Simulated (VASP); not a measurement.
# Co (Fm-3m) in VASP: notebook

The runs below take Co through single point, with PBE.

Program: VASP 6.6.1. These are calculated values, not measurements. Logs are shortened: lines on timing, memory, paths and dates and some standing lists are left out, and cuts for length are marked.

## 1. The cell of the first run

It takes space group Fm-3m (No. 225, cubic). The conventional cell has a = 3.599 Å, b = 3.599 Å, c = 3.599 Å, α = 90.00°, β = 90.00°, γ = 90.00°. Co (site symmetry m-3m) has 12 Co at 2.54 Å within 3.4 Å.

This isn't the form of Co at room conditions, which is hcp.

## 2. Single point, PBE

INCAR

```
PREC     = Accurate       # precision mode
ENCUT    = 600            # plane-wave cutoff, eV
EDIFF    = 1E-6           # SCF threshold, eV
ISMEAR   = -1             # smearing method
SIGMA    = 0.1            # smearing width, eV
LREAL    = F              # projectors in reciprocal space
LASPH    = T              # aspherical terms in the spheres
NELM     = 120            # most SCF steps
ALGO     = Normal         # electronic algorithm
ISIF     = 2              # what is computed and relaxed
LWAVE    = F              # write WAVECAR
LCHARG   = F              # write CHGCAR
GGA      = PE             # functional
NBANDS   = 16             # bands
ISYM     = 0            
GGA_COMPAT= F
```

KPOINTS

```
regular mesh
0
Gamma
  7 12 10
```

POSCAR

```
Co
1.0
   -1.7993500000     -3.5987000000     -1.7993500000
   -1.7993500000      0.0000000000     -1.7993500000
    1.7993500000      0.0000000000     -1.7993500000
Co
2
Direct
    0.0000000000      0.0000000000      0.0000000000
    0.5000000000      0.0000000000      0.5000000000
```

Potentials or basis: VASP PAW PBE potentials, release 64 (Co).

Run with:

```bash
> cat potpaw_PBE.64/Co/POTCAR > POTCAR
> mpirun -np 1 vasp_std > vasp.out
```

OUTCAR:

```text
PREC = Accurate
   ENCUT = 600
   EDIFF = 1E-6
   ISMEAR = -1
   LREAL = F
   LASPH = T
   NELM = 120
   ISIF = 2
   GGA = PE
   ISYM = 0

 ion  position               nearest neighbor table
   1  0.000  0.000  0.000-   2 2.54   2 2.54   2 2.54   2 2.54   2 2.54   2 2.54   2 2.54   2 2.54

   2  0.500  0.000  0.500-   1 2.54   1 2.54   1 2.54   1 2.54   1 2.54   1 2.54   1 2.54   1 2.54

IMPORTANT INFORMATION: All symmetrisations will be switched off!
NOSYMM: (Re-)initialisation of all symmetry stuff for point group C_1.

----------------------------------------------------------------------------------------

                                     Primitive cell

  volume of cell :      23.3027

  direct lattice vectors                    reciprocal lattice vectors
    -1.799350000 -3.598700000 -1.799350000     0.000000000 -0.277878123  0.000000000
    -1.799350000  0.000000000 -1.799350000    -0.277878123  0.277878123 -0.277878123
     1.799350000  0.000000000 -1.799350000     0.277878123  0.000000000 -0.277878123

  length of vectors
     4.407489369  2.544665173  2.544665173     0.277878123  0.481299027  0.392979010

  position of ions in fractional coordinates (direct lattice)
     0.000000000  0.000000000  0.000000000
     0.500000000  0.000000000  0.500000000

  ion indices of the primitive-cell ions
   primitive index   ion index
                 1           1
                 2           2

----------------------------------------------------------------------------------------

 KPOINTS: regular mesh

Automatic generation of k-mesh.
 Grid dimensions read from file:
 generate k-points for:    7   12   10

 Generating k-lattice:

  Cartesian coordinates                     Fractional coordinates (reciprocal lattice)
     0.000000000 -0.039696875  0.000000000     0.142857143  0.000000000  0.000000000
    -0.023156510  0.023156510 -0.023156510     0.000000000  0.083333333  0.000000000
     0.027787812  0.000000000 -0.027787812     0.000000000  0.000000000  0.100000000

  Length of vectors
     0.039696875  0.040108252  0.039297901

  Shift w.r.t. Gamma in fractional coordinates (k-lattice)
     0.000000000  0.000000000  0.000000000

 -----------------------------------------------------------------------------
|                                                                             |
|           W    W    AA    RRRRR   N    N  II  N    N   GGGG   !!!           |
|           W    W   A  A   R    R  NN   N  II  NN   N  G    G  !!!           |
|           W    W  A    A  R    R  N N  N  II  N N  N  G       !!!           |
|           W WW W  AAAAAA  RRRRR   N  N N  II  N  N N  G  GGG   !            |
|           WW  WW  A    A  R   R   N   NN  II  N   NN  G    G                |
|           W    W  A    A  R    R  N    N  II  N    N   GGGG   !!!           |
|                                                                             |
|     Your reciprocal lattice and k-lattice belong to different lattice       |
|     classes:                                                                |
|                                                                             |
|        The reciprocal lattice is simple tetragonal,                         |
|        whereas your k-lattice is simple monoclinic.                         |
|                                                                             |
|     Results are often still useful ...                                      |
|                                                                             |
 -----------------------------------------------------------------------------

 WARNING: IBZKPT: internal override: KBLOWUP is changed to .FALSE.
      ... skipping the blow-up phase ...

 Subroutine IBZKPT returns following result:
 ===========================================

 Found    422 irreducible k-points:

 Following reciprocal coordinates:
            Coordinates               Weight
  0.000000  0.000000  0.000000      1.000000
  0.142857  0.000000  0.000000      2.000000
  0.285714  0.000000  0.000000      2.000000
  0.428571  0.000000  0.000000      2.000000
  0.000000  0.083333  0.000000      2.000000
  0.142857  0.083333  0.000000      2.000000
[... 16 lines left out ...]
 -0.428571  0.250000  0.000000      2.000000
 -0.285714  0.250000  0.000000      2.000000
 [... further k-points ...]
   k-points           NKPTS =    422   k-points in BZ     NKDIM =    422   number of bands    NBANDS=     16
   number of dos      NEDOS =    301   number of ions     NIONS =      2
   total plane-waves  NPLWV =  14400
   dimension x,y,z NGX =    36 NGY =   20 NGZ =   20
   dimension x,y,z NGXF=    72 NGYF=   40 NGZF=   40
   ions per type =               2
   NGX,Y,Z   is equivalent  to a cutoff of  13.58, 13.07, 13.07 a.u.
   NGXF,Y,Z  is equivalent  to a cutoff of  27.16, 26.13, 26.13 a.u.
 SYSTEM =  unknown system
   PREC   = accura    normal or accurate (medium, high low for compatibility)
   ISTART =      0    job   : 0-new  1-cont  2-samecut
   ICHARG =      2    charge: 1-file 2-atom 10-const
   ISPIN  =      1    spin polarized calculation?
   LNONCOLLINEAR =      F non collinear calculations
   LSORBIT =      F    spin-orbit coupling
   LASPH  =      T    aspherical Exc in radial PAW
   ENCUT  =  600.0 eV  44.10 Ry    6.64 a.u.   8.80  5.08  5.08*2*pi/ulx,y,z
   NELM   =    120;   NELMIN=  2; NELMDL= -5     # of ELM steps
   EDIFF  = 0.1E-05   stopping-criterion for ELM
   LREAL  =      F    real-space projection
   EDIFFG = 0.1E-04   stopping-criterion for IOM
   NSW    =      0    number of steps for IOM
   IBRION =     -1    ionic relax: 0-MD 1-quasi-New 2-CG
   NFREE  =      0    steps in history (QN), initial steepest desc. (CG)
   ISIF   =      2    stress and relaxation
   ISYM   =      0    0-nonsym 1-usesym 2-fastsym
   POTIM  = 0.5000    time-step for ionic-motion
   TEBEG  =    0.0;   TEEND  =   0.0 temperature during run
   PSTRESS=    0.0 pullay stress
   NELECT =      18.0000    total number of electrons
   NUPDOWN=      -1.0000    fix difference up-down
   EMIN   =  10.00;   EMAX   =-10.00  energy-range for DOS
   EFERMI =   0.00;   METHOD = LEGACY
   ISMEAR =    -1;   SIGMA  =   0.10  broadening in eV -4-tet -1-fermi 0-gaus
   EFERMI_NEDOS =   21; number of points for ismear=-14 and -15
   IALGO  =     38    algorithm
   IMIX   =      4    mixing-type and parameters
     AMIX     =   0.40;   BMIX     =  1.00
     AMIX_MAG =   1.60;   BMIX_MAG =  1.00
  volume/ion in A,a.u.               =      11.65        78.63
  Fermi-wavevector in a.u.,A,eV,Ry     =   1.502093  2.838543 30.698580  2.256282
  Thomas-Fermi vector in A             =   2.613378
   LORBIT       =      0    0 simple, 1 ext, 2 COOP (PROOUT), +10 PAW based schemes
   GGA     = PE    functional components
   LHFCALC =     F    Hartree Fock is set to
   AEXX    =    0.0000 exact exchange contribution
   IVDW    =     0    specifies the selected vdW correction
   LEPSILON=     F    determine dielectric tensor
   LRPA    =     F    only Hartree local field effects (RPA)
 non-spin polarized calculation
  energy-cutoff  :      600.00
  volume of cell :       23.30
 maximum number of plane-waves:       798
   NGX = 17   NGY = 11   NGZ = 11

 number of electron      18.0000001 magnetization

 Free energy of the ion-electron system (eV)
  ---------------------------------------------------
  ext. energy  EPLUGINS =         0.00000000
  ---------------------------------------------------
  free energy    TOTEN  =       -13.54116048 eV

  energy without entropy =      -13.35977107  energy(sigma->0) =      -13.45046578

 E-fermi :   9.0618     XC(G=0): -13.0065

 val. band max:        9.0564761239   @ k =  -0.2857  -0.4167   0.4000
 cond. band min:       9.0656847265   @ k =  -0.1429   0.0000   0.4000
 fundamental gap:      0.0092086027
 Fermi energy:         9.0618412147

 k-point     1 :       0.0000    0.0000    0.0000
  band No.  band energies     occupation
      1       0.7701      2.00000
      2       5.0257      2.00000
      3       5.6052      2.00000
      4       7.4720      2.00000
      5       7.4724      2.00000
      6       7.4729      2.00000
[... 8 lines left out ...]
     15      23.6143      0.00000
     16      28.4857      0.00000

 k-point     2 :       0.1429    0.0000    0.0000
  band No.  band energies     occupation
      1       1.0262      2.00000
      2       5.0339      2.00000
      3       5.6896      2.00000
      4       7.3704      2.00000
      5       7.5492      2.00000
      6       7.5498      2.00000
[... 8 lines left out ...]
     15      24.0201      0.00000
     16      28.5519      0.00000

 k-point     3 :       0.2857    0.0000    0.0000
  band No.  band energies     occupation
      1       1.7705      2.00000
      2       4.8937      2.00000
      3       5.9299      2.00000
      4       7.0913      2.00000
      5       7.7749      1.99999
      6       7.7754      1.99999
[... 8 lines left out ...]
     15      25.1711      0.00000
     16      28.7582      0.00000

 k-point     4 :       0.4286    0.0000    0.0000
  band No.  band energies     occupation
      1       2.9071      2.00000
      2       4.1499      2.00000
      3       6.2881      2.00000
      4       6.7021      2.00000
      5       7.9858      1.99996
      6       8.0077      1.99995
[... 8 lines left out ...]
     15      26.9160      0.00000
     16      29.0917      0.00000
[... 324 lines left out ...]
 k-point    22 :       0.4286    0.2500    0.0000
  band No.  band energies     occupation
      1       2.6094      2.00000
      2       5.7291      2.00000
      3       6.1738      2.00000
      4       7.0873      2.00000
      5       7.5569      2.00000
      6       7.6866      2.00000
[... 8 lines left out ...]
     15      24.5608      0.00000
     16      26.4207      0.00000

 k-point    23 :      -0.4286    0.2500    0.0000
  band No.  band energies     occupation
      1       3.3139      2.00000
      2       5.4410      2.00000
      3       6.4707      2.00000
      4       7.0714      2.00000
      5       7.3573      2.00000
      6       7.6481      2.00000
[... 8 lines left out ...]
     15      25.3237      0.00000
     16      27.5375      0.00000

 k-point    24 :      -0.2857    0.2500    0.0000
  band No.  band energies     occupation
      1       4.2496      2.00000
      2       4.7192      2.00000
      3       6.8147      2.00000
      4       6.9403      2.00000
      5       7.3792      2.00000
      6       7.4748      2.00000
[... 8 lines left out ...]
     15      28.7159      0.00000
     16      29.2114      0.00000

 [... further k-points ...]

------------------------ aborting loop because EDIFF is reached ----------------------------------------

  FORCE on cell =-STRESS in cart. coord.  units (eV):
  Direction    XX          YY          ZZ          XY          YZ          ZX
  --------------------------------------------------------------------------------------
  -------------------------------------------------------------------------------------
  Total       -3.3244583     -3.2882665     -3.3244572      0.0042443      0.0042452      0.0099117
  in kB     -228.5727928   -226.0844276   -228.5727191      0.2918151      0.2918804      0.6814785
  external PRESSURE =    -227.7433132 kB  Pullay stress =       0.0000000 kB

 VOLUME and BASIS-vectors are now :
 -----------------------------------------------------------------------------
  energy-cutoff  :      600.00
  volume of cell :       23.30
      direct lattice vectors                 reciprocal lattice vectors
    -1.799350000 -3.598700000 -1.799350000     0.000000000 -0.277878123  0.000000000
    -1.799350000  0.000000000 -1.799350000    -0.277878123  0.277878123 -0.277878123
     1.799350000  0.000000000 -1.799350000     0.277878123  0.000000000 -0.277878123

 POSITION                                       TOTAL-FORCE (eV/Angst)
 -----------------------------------------------------------------------------------
      0.00000      0.00000      0.00000         0.000000     -0.000001      0.000000
      0.00000     -1.79935     -1.79935        -0.000000      0.000001     -0.000000
 -----------------------------------------------------------------------------------
    total drift:                               -0.000000     -0.000000      0.000000

  FREE ENERGIE OF THE ION-ELECTRON SYSTEM (eV)
  ---------------------------------------------------
  free  energy   TOTEN  =       -13.5411604846 eV

  energy  without entropy=      -13.3597710689  energy(sigma->0) =      -13.45046578
```

It took 4.1 min on 1 thread of Oxide Virtual Turin-like, shared host; peak memory 0.24 GiB.

Results:

```yaml
Free_energy: -13.5412 eV
Pressure: -22.8 GPa
Band_gap_on_the_k_mesh: zero (bands 9 and 10 overlap by 1.02 eV)
```

Levels at points of the mesh, in eV from the Fermi level:
| k point | band 6 | band 7 | band 8 | band 9 | band 10 | band 11 | band 12 | band 13 |
| --- | --- | --- | --- | --- | --- | --- | --- | --- |
| (0.00, 0.00, 0.00) | -1.59 | -0.47 | -0.47 | 0.27 | 0.48 | 0.48 | 2.69 | 9.57 |
| (0.00, 0.50, 0.00) | -1.64 | 0.04 | 0.04 | 0.29 | 0.29 | 0.29 | 0.29 | 6.26 |
| (0.00, 0.00, 0.50) | -2.04 | -0.93 | -0.93 | -0.49 | -0.49 | 1.74 | 1.74 | 11.63 |
| (0.00, 0.50, 0.50) | -2.31 | -0.55 | -0.55 | 0.48 | 0.48 | 7.97 | 7.97 | 7.98 |

Caveat: the cell stands under tension; the run has no spin polarisation. Spin polarisation is off, so any magnetic state and its effect on volume and gap are missing.

## 3. Single point, PBE, collinear spin, ferromagnetic start

INCAR

```
PREC = Accurate ; ENCUT = 600
EDIFF = 1E-6 ; ISMEAR = -1
SIGMA = 0.1 ; LREAL = F
LASPH = T ; NELM = 200
ALGO = Normal ; ISIF = 2
LWAVE = F ; LCHARG = F
ISPIN = 2 ; MAGMOM = 3 3
LORBIT = 11 ; LMAXMIX = 4
GGA = PE ; ISYM = 0
NBANDS = 20 ; GGA_COMPAT = F
```

KPOINTS

```
Automatic mesh
0
Gamma
  7 12 10
```

POSCAR is that of step 2.

Potentials or basis: VASP PAW PBE potentials, release 64 (Co).

Run with:

```bash
> cat potpaw_PBE.64/Co/POTCAR > POTCAR
> mpirun -np 1 vasp_std > vasp.out
```

It took 9.4 min on 1 thread of Oxide Virtual Turin-like, shared host; peak memory 0.38 GiB.

The run converged. Its results:

```yaml
Free_energy: -14.0173 eV
Pressure: -11.9 GPa
Net_moment: 3.40 μB per cell
Site_moments: Co +1.73 μB
Valence_electrons_inside_the_program's_atomic_spheres: Co 8.14
```

Stress tensor (GPa, compression positive):
```
-11.75  -0.08   0.06
 -0.08 -12.05  -0.08
  0.06  -0.08 -11.75
```

Levels at points of the mesh, in eV from the Fermi level:
Spin up:
| k point | band 8 | band 9 | band 10 | band 11 | band 12 | band 13 | band 14 | band 15 |
| --- | --- | --- | --- | --- | --- | --- | --- | --- |
| (0.00, 0.00, 0.00) | -1.75 | -1.04 | -0.68 | -0.68 | 2.38 | 8.84 | 14.16 | 14.16 |
| (0.00, 0.50, 0.00) | -0.92 | -0.92 | -0.92 | -0.25 | -0.25 | 5.50 | 5.50 | 21.02 |
| (0.00, 0.00, 0.50) | -2.16 | -1.60 | -1.60 | 0.76 | 0.76 | 11.11 | 11.11 | 12.39 |
| (0.00, 0.50, 0.50) | -1.80 | -0.68 | -0.68 | 7.46 | 7.46 | 7.46 | 7.46 | 9.51 |
Spin down:
```
           k point  band 5  band 6  band 7  band 8  band 9  band 10  band 11  band 12
(0.00, 0.00, 0.00)   -1.02   -1.02    0.32    0.32    1.11     1.18     1.19     2.38
(0.00, 0.50, 0.00)   -1.01   -1.01   -0.31   -0.30    1.04     1.04     1.05     1.05
(0.00, 0.00, 0.50)   -1.50   -1.50   -0.21   -0.21    0.15     0.15     2.28     2.28
(0.00, 0.50, 0.50)   -1.93   -1.93    0.18    0.18    1.19     1.19     7.95     7.95
```

Caveat: the cell stands under tension.
